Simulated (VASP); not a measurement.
Set up this calculation in VASP 6.6.1, as the native input.

```
Task                   : single point
Functional             : PBE
Potentials or basis    : VASP PAW PBE potentials, release 64 (Ti_sv, Te, P)
Cutoff                 : 500 eV
k mesh                 : 4 × 4 × 3
Occupations            : gaussian, width 0.2 eV
Spin                   : no spin polarisation
Dipole correction      : no
Further INCAR settings : ALGO = Normal; EDIFF = 1e-06; NBANDS = 28
```

The structure of Ti2TeP2 lies in POSCAR:

```
Ti2TeP2
1.0
    4.8423142205     -0.0000000027      0.0000000000
   -2.4211571079      4.1935671295      0.0000000000
    0.0000000000      0.0000000000      4.9814771851
Ti Te P
2 1 2
Direct
    0.3333333333      0.6666666667      0.5000000000
    0.6666666667      0.3333333333      0.5000000000
    0.0000000000      0.0000000000      0.5000000000
    0.3333333333      0.6666666667      0.0000000000
    0.6666666667      0.3333333333      0.0000000000
```

The cell was generated, and may not be a known phase.

The input as run:

INCAR

```
  PREC = Accurate
  ENCUT = 500
  EDIFF = 1E-6
  ISMEAR = 0
  SIGMA = 0.2
  LREAL = F
  LASPH = T
  NELM = 120
  ALGO = Normal
  ISIF = 2
  LWAVE = F
  LCHARG = F
  GGA = PE
  NBANDS = 28
  GGA_COMPAT = F
```

KPOINTS

```
Automatic mesh
0
Gamma
  4 4 3
```

Potentials or basis: VASP PAW PBE potentials, release 64 (Ti_sv, Te, P).

The run is started by

```console
$ cat potpaw_PBE.64/Ti_sv/POTCAR potpaw_PBE.64/Te/POTCAR potpaw_PBE.64/P/POTCAR > POTCAR
$ mpirun -np 1 vasp_std > vasp.out
```

Results of the run:

| Property | Result |
| --- | --- |
| Pressure | 0.6 GPa |
| Band gap on the k mesh | 0.05 eV (least direct gap 0.35 eV) |

Caveat: the k points lie up to 0.42 Å⁻¹ apart; spin-orbit coupling is left out, which moves the levels of the heavy elements.

Run time: 38 s on 1 thread of Intel Xeon 8481C (shared host), peak memory 0.21 GiB.
